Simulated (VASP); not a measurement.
# InGa3P4 (P-43m) in VASP: a series of runs, part 2 of 2

VASP 6.6.1. Earlier steps stand in the parts before.

## Step 3: Single point, PBE (21.53 Å³/atom)

This run uses another cell than the first one, of 21.53 Å³/atom.

File INCAR:

```
SYSTEM = InGa3P4
PREC = Accurate
ENCUT = 520
EDIFF = 1E-6
ISMEAR = 0
SIGMA = 0.01
LREAL = .FALSE.
LASPH = .TRUE.
NELM = 60
ALGO = Normal
ISIF = 2
LWAVE = .FALSE.
LCHARG = .FALSE.
GGA = PE
NBANDS = 46
```

File KPOINTS:

```
Automatic mesh
0
G
  4 4 4
  0 0 0
```

File POSCAR:

```
InGa3P4
1.0
    5.5634871032      0.0000000000      0.0000000000
    0.0000000000      5.5634871032      0.0000000000
    0.0000000000      0.0000000000      5.5634871032
Ga P In
3 4 1
Direct
    0.5000000000      0.0000000000      0.0000000000
    0.0000000000      0.5000000000      0.0000000000
    0.0000000000      0.0000000000      0.5000000000
    0.7600012713      0.2399987287      0.2399987287
    0.2399987287      0.7600012713      0.2399987287
    0.2399987287      0.2399987287      0.7600012713
    0.7600012713      0.7600012713      0.7600012713
    0.5000000000      0.5000000000      0.5000000000
```

Potentials or basis: VASP PAW PBE potentials, release 64 (Ga_d, P, In_d).

The run is started by

```
$ cat potpaw_PBE.64/Ga_d/POTCAR potpaw_PBE.64/P/POTCAR potpaw_PBE.64/In_d/POTCAR > POTCAR
$ mpirun -np 1 vasp_std > vasp.out
```

OUTCAR:

```text
SYSTEM = InGa3P4
   PREC = Accurate
   ENCUT = 520
   EDIFF = 1E-6
   ISMEAR = 0
   LREAL = .FALSE.
   LASPH = .TRUE.
   NELM = 60
   ISIF = 2
   GGA = PE

 ion  position               nearest neighbor table
   1  0.500  0.000  0.000-   4 2.38   5 2.38   6 2.38   7 2.38
   2  0.000  0.500  0.000-   4 2.38   5 2.38   6 2.38   7 2.38
   3  0.000  0.000  0.500-   4 2.38   5 2.38   6 2.38   7 2.38
   4  0.760  0.240  0.240-   1 2.38   2 2.38   3 2.38   8 2.51
   5  0.240  0.760  0.240-   1 2.38   2 2.38   3 2.38   8 2.51
   6  0.240  0.240  0.760-   1 2.38   2 2.38   3 2.38   8 2.51
   7  0.760  0.760  0.760-   1 2.38   2 2.38   3 2.38   8 2.51
   8  0.500  0.500  0.500-   4 2.51   5 2.51   6 2.51   7 2.51

  LATTYP: Found a simple cubic cell.
 ALAT       =     5.5634871032

  Lattice vectors:

 A1 = (   5.5634871032,   0.0000000000,   0.0000000000)
 A2 = (   0.0000000000,   5.5634871032,   0.0000000000)
 A3 = (   0.0000000000,   0.0000000000,   5.5634871032)

Analysis of symmetry for initial positions (statically):
=====================================================================
 Subroutine PRICEL returns:
 Original cell was already a primitive cell.

 Routine SETGRP: Setting up the symmetry group for a
 simple cubic supercell.

 Subroutine GETGRP returns: Found 24 space group operations
 (whereof 24 operations were pure point group operations)
 out of a pool of 48 trial point group operations.

The static configuration has the point symmetry T_d .

Analysis of symmetry for dynamics (positions and initial velocities):
=====================================================================
 Subroutine PRICEL returns:
 Original cell was already a primitive cell.

 Routine SETGRP: Setting up the symmetry group for a
 simple cubic supercell.

 Subroutine GETGRP returns: Found 24 space group operations
 (whereof 24 operations were pure point group operations)
 out of a pool of 48 trial point group operations.

The dynamic configuration has the point symmetry T_d .

 Subroutine INISYM returns: Found 24 space group operations
[... 119 lines left out ...]
   GGA     = PE    functional components
   LHFCALC =     F    Hartree Fock is set to
   AEXX    =    0.0000 exact exchange contribution
   IVDW    =     0    specifies the selected vdW correction
   LEPSILON=     F    determine dielectric tensor
   LRPA    =     F    only Hartree local field effects (RPA)
 non-spin polarized calculation
 Gauss-broadening in eV      SIGMA  =   0.01
  energy-cutoff  :      520.00
  volume of cell :      172.20
 maximum number of plane-waves:      4697
 NGX is ok and might be reduce to    42
   NGX = 21   NGY = 21   NGZ = 21

 number of electron      71.9999990 magnetization

 Free energy of the ion-electron system (eV)
  ---------------------------------------------------
  ext. energy  EPLUGINS =         0.00000000
  ---------------------------------------------------
  free energy    TOTEN  =       -35.57033372 eV

  energy without entropy =      -35.57033372  energy(sigma->0) =      -35.57033372

 E-fermi :   4.8857     XC(G=0):  -9.6698

 val. band max:        4.7888856995   @ k =   0.0000   0.0000   0.0000
 cond. band min:       6.0001622382   @ k =   0.0000   0.0000   0.0000
 fundamental gap:      1.2112765386
 Fermi energy:         4.8856643843

 k-point     1 :       0.0000    0.0000    0.0000
  band No.  band energies     occupation
      1      -9.8729      2.00000
      2      -9.8729      2.00000
      3      -9.8729      2.00000
      4      -9.7741      2.00000
      5      -9.7741      2.00000
      6      -9.7741      2.00000
[... 479 lines left out ...]
     45       9.6441      0.00000
     46       9.7099      0.00000

------------------------ aborting loop because EDIFF is reached ----------------------------------------

  FORCE on cell =-STRESS in cart. coord.  units (eV):
  Direction    XX          YY          ZZ          XY          YZ          ZX
  --------------------------------------------------------------------------------------
  -------------------------------------------------------------------------------------
  Total        2.4641981      2.4641981      2.4641981     -0.0000000     -0.0000000      0.0000000
  in kB       22.9268796     22.9268796     22.9268796     -0.0000000     -0.0000000      0.0000000
  external PRESSURE =      22.9268796 kB  Pullay stress =       0.0000000 kB

 VOLUME and BASIS-vectors are now :
 -----------------------------------------------------------------------------
  energy-cutoff  :      520.00
  volume of cell :      172.20
      direct lattice vectors                 reciprocal lattice vectors
     5.563487103  0.000000000  0.000000000     0.179743384  0.000000000  0.000000000
     0.000000000  5.563487103  0.000000000     0.000000000  0.179743384  0.000000000
     0.000000000  0.000000000  5.563487103     0.000000000  0.000000000  0.179743384

 POSITION                                       TOTAL-FORCE (eV/Angst)
 -----------------------------------------------------------------------------------
      2.78174      0.00000      0.00000        -0.000000      0.000000      0.000000
      0.00000      2.78174      0.00000        -0.000000     -0.000000     -0.000000
      0.00000      0.00000      2.78174        -0.000000     -0.000000      0.000000
      4.22826      1.33523      1.33523         0.015882     -0.015882     -0.015882
      1.33523      4.22826      1.33523        -0.015882      0.015882     -0.015882
      1.33523      1.33523      4.22826        -0.015882     -0.015882      0.015882
      4.22826      4.22826      4.22826         0.015882      0.015882      0.015882
      2.78174      2.78174      2.78174        -0.000000      0.000000      0.000000
 -----------------------------------------------------------------------------------
    total drift:                                0.000000      0.000000     -0.000000

  FREE ENERGIE OF THE ION-ELECTRON SYSTEM (eV)
  ---------------------------------------------------
  free  energy   TOTEN  =       -35.5703337202 eV

  energy  without entropy=      -35.5703337202  energy(sigma->0) =      -35.57033372
```

OSZICAR:

```text
N       E                     dE             d eps       ncg     rms          rms(c)
DAV:   1     0.689073588568E+03    0.68907E+03   -0.32538E+04   978   0.220E+03
DAV:   2     0.854474141108E+02   -0.60363E+03   -0.58085E+03   952   0.606E+02
DAV:   3    -0.289952658541E+02   -0.11444E+03   -0.11082E+03  1062   0.198E+02
DAV:   4    -0.365959989029E+02   -0.76007E+01   -0.75534E+01  1180   0.497E+01
DAV:   5    -0.368050762423E+02   -0.20908E+00   -0.20885E+00  1302   0.892E+00    0.980E+00
DAV:   6    -0.356605544077E+02    0.11445E+01   -0.22321E+00  1348   0.157E+01    0.580E+00
DAV:   7    -0.355689080125E+02    0.91646E-01   -0.10241E+00  1214   0.433E+00    0.218E+00
DAV:   8    -0.355708116694E+02   -0.19037E-02   -0.17244E-01  1236   0.413E+00    0.632E-01
DAV:   9    -0.355699879979E+02    0.82367E-03   -0.33313E-02  1340   0.254E+00    0.332E-01
DAV:  10    -0.355700828807E+02   -0.94883E-04   -0.53251E-03  1362   0.706E-01    0.232E-01
DAV:  11    -0.355703610254E+02   -0.27814E-03   -0.13135E-03  1192   0.171E-01    0.152E-01
DAV:  12    -0.355703204538E+02    0.40572E-04   -0.21204E-04  1092   0.966E-02    0.496E-02
DAV:  13    -0.355703237725E+02   -0.33187E-05   -0.25673E-05  1208   0.245E-02    0.485E-02
DAV:  14    -0.355703342517E+02   -0.10479E-04   -0.21062E-05  1052   0.264E-02    0.330E-02
DAV:  15    -0.355703337202E+02    0.53141E-06   -0.39956E-06   892   0.976E-03
   1 F= -.35570334E+02 E0= -.35570334E+02  d E =-.556933E-44
```

stdout:

```text
POSCAR found type information on POSCAR GaP In
 POSCAR found :  3 types and       8 ions
 scaLAPACK will be used
 LDA part: xc-table for (Slater+PW92), standard interpolation
 POSCAR, INCAR and KPOINTS ok, starting setup
 FFT: planning ... GRIDC
 FFT: planning ... GRID_SOFT
 FFT: planning ... GRID
 WAVECAR not read
 entering main loop
```

It took 72 s on 1 thread of Intel Xeon 6975P-C (Granite Rapids), shared host; peak memory 0.29 GiB.

Results:

```yaml
Free_energy: -35.5703 eV
Pressure: 2.3 GPa
Largest_force: 0.028 eV/Å
Band_gap_on_the_k_mesh: 1.21 eV
```

Forces on the atoms (eV/Å):
```
Ga   0.000  0.000  0.000
Ga   0.000  0.000  0.000
Ga   0.000  0.000  0.000
P    0.016 -0.016 -0.016
P   -0.016  0.016 -0.016
P   -0.016 -0.016  0.016
P    0.016  0.016  0.016
In   0.000  0.000  0.000
```

Caveat: spin-orbit coupling is left out, which moves the levels of the heavy elements. A k mesh can miss the band edges.

## Step 4: Single point, PBE

This run uses another cell than the first one, of 22.19 Å³/atom.

File INCAR:

```
SYSTEM = InGa3P4
  ALGO = Normal
  EDIFF = 1E-7
  ENCUT = 520
  GGA = PE
  ISIF = 2
  ISMEAR = 0
  LASPH = .TRUE.
  LCHARG = .FALSE.
  LREAL = .FALSE.
  LWAVE = .FALSE.
  NBANDS = 46
  NELM = 100
  PREC = Accurate
  SIGMA = 0.01
```

File KPOINTS:

```
k-points
0
G
  4 4 4
  0 0 0
```

POSCAR: that of step 3 with these lines changed.

```diff
@@ -2,5 +2,5 @@
 1.0
-    5.5634871032      0.0000000000      0.0000000000
-    0.0000000000      5.5634871032      0.0000000000
-    0.0000000000      0.0000000000      5.5634871032
+    5.6202613010      0.0000000000      0.0000000000
+    0.0000000000      5.6202613010      0.0000000000
+    0.0000000000      0.0000000000      5.6202613010
 Ga P In
```

The run is started by

```
$ cat potpaw_PBE.64/Ga_d/POTCAR potpaw_PBE.64/P/POTCAR potpaw_PBE.64/In_d/POTCAR > POTCAR
$ mpirun -np 1 vasp_std > vasp.out
```

Run time: 77 s. Hardware: 1 thread of Intel Xeon 6975P-C (Granite Rapids), shared host; peak memory 0.29 GiB.

Results (log left out):

- Free energy: -35.6082 eV
- Pressure: 0.0 GPa
- Largest force: 0.004 eV/Å
- Band gap on the k mesh: 1.04 eV

Forces in eV/Å, atoms in the order of the input:
```
Ga   0.000  0.000  0.000
Ga   0.000  0.000  0.000
Ga   0.000  0.000  0.000
P   -0.002  0.002  0.002
P    0.002 -0.002  0.002
P    0.002  0.002 -0.002
P   -0.002 -0.002 -0.002
In   0.000  0.000  0.000
```

Levels at points of the mesh, in eV from the valence-band top:
| k point | band 33 | band 34 | band 35 | band 36 | band 37 | band 38 | band 39 | band 40 |
| --- | --- | --- | --- | --- | --- | --- | --- | --- |
| (0.00, 0.00, 0.00) | -2.41 | 0.00 | 0.00 | 0.00 | 1.04 | 1.76 | 1.76 | 1.76 |
| (0.50, 0.00, 0.00) | -1.70 | -1.70 | -1.32 | -1.32 | 2.23 | 2.27 | 3.36 | 3.60 |
| (0.50, 0.50, 0.00) | -1.43 | -1.10 | -0.92 | -0.92 | 2.75 | 2.75 | 3.30 | 3.33 |
| (0.50, 0.50, 0.50) | -1.13 | -0.76 | -0.76 | -0.76 | 1.35 | 1.35 | 1.35 | 1.90 |

Caveat: spin-orbit coupling is left out, which moves the levels of the heavy elements.

## Step 5: Single point, PBE (22.86 Å³/atom)

This run uses another cell than the first one, of 22.86 Å³/atom.

File INCAR:

```
SYSTEM = InGa3P4
PREC     = Accurate       ! precision mode
ENCUT    = 520            ! plane-wave cutoff, eV
EDIFF    = 1E-6           ! SCF threshold, eV
ISMEAR   = 0              ! smearing method
SIGMA    = 0.01           ! smearing width, eV
LREAL    = .False.        ! projectors in reciprocal space
LASPH    = .True.         ! aspherical terms in the spheres
NELM     = 100            ! most SCF steps
ALGO     = Normal         ! electronic algorithm
ISIF     = 2              ! what is computed and relaxed
LWAVE    = .False.        ! write WAVECAR
LCHARG   = .True.         ! write CHGCAR
GGA      = PE             ! functional
LELF     = .True.         ! ELF
LVHAR    = .True.       
NBANDS   = 46             ! bands
```

File KPOINTS:

```
Automatic mesh
0
Gamma
  4 4 4
  0 0 0
```

POSCAR: that of step 4 with these lines changed.

```diff
@@ -2,5 +2,5 @@
 1.0
-    5.6202613010      0.0000000000      0.0000000000
-    0.0000000000      5.6202613010      0.0000000000
-    0.0000000000      0.0000000000      5.6202613010
+    5.6759110717      0.0000000000      0.0000000000
+    0.0000000000      5.6759110717      0.0000000000
+    0.0000000000      0.0000000000      5.6759110717
 Ga P In
```

The run is started by

```
$ cat potpaw_PBE.64/Ga_d/POTCAR potpaw_PBE.64/P/POTCAR potpaw_PBE.64/In_d/POTCAR > POTCAR
$ mpirun -np 1 vasp_std > vasp.out
```

Wall time 70 s (1 thread of Intel Xeon 6975P-C (Granite Rapids), shared host); peak memory 0.29 GiB.

It converged, with:

| Item | Value |
| --- | --- |
| Free energy | -35.5747 eV |
| Pressure | -2.0 GPa |
| Largest force | 0.032 eV/Å |
| Band gap on the k mesh | 0.86 eV |

Forces in eV/Å, atoms in the order of the input:
```
Ga   0.000  0.000  0.000
Ga   0.000  0.000  0.000
Ga   0.000  0.000  0.000
P   -0.018  0.018  0.018
P    0.018 -0.018  0.018
P    0.018  0.018 -0.018
P   -0.018 -0.018 -0.018
In   0.000  0.000  0.000
```

Levels at points of the mesh, in eV from the valence-band top:
```csv
k point,band 32,band 33,band 34,band 35,band 36,band 37,band 38,band 39,band 40,band 41
"(0.00, 0.00, 0.00)",-2.32,-2.32,0.00,0.00,0.00,0.86,1.81,1.81,1.81,1.88
"(0.50, 0.00, 0.00)",-3.02,-1.63,-1.63,-1.26,-1.26,2.23,2.29,3.29,3.51,4.41
"(0.50, 0.50, 0.00)",-2.91,-1.38,-1.06,-0.89,-0.89,2.68,2.68,3.23,3.25,4.97
"(0.50, 0.50, 0.50)",-1.08,-1.08,-0.73,-0.73,-0.73,1.27,1.27,1.27,1.80,4.50
```

Caveat: spin-orbit coupling is left out, which moves the levels of the heavy elements. A k mesh can miss the band edges.

## Step 6: Overview

| cell | gap on the mesh (eV) | pressure (GPa) | largest force (eV/Å) |
| --- | --- | --- | --- |
| a = 5.506 Å, 8 atoms | 1.35 | 5.1 | 0.06 |
| a = 5.563 Å, 8 atoms | 1.21 | 2.3 | 0.03 |
| a = 5.620 Å, 8 atoms | 1.04 | 0.0 | - |
| a = 5.676 Å, 8 atoms | 0.86 | -2.0 | 0.03 |

Alike in all rows: task single point; level PBE; potentials or basis VASP PAW PBE potentials, release 64 (Ga_d, P, In_d); no spin polarisation; k mesh 4 × 4 × 4; cutoff (eV) 520; smearing gaussian 0.01 eV.

Caveats: spin-orbit coupling is left out, which moves the levels of the heavy elements; the cell stands under pressure (at least some runs).

Total energies depend on the potentials used, so only differences within one code and one set of settings carry meaning.
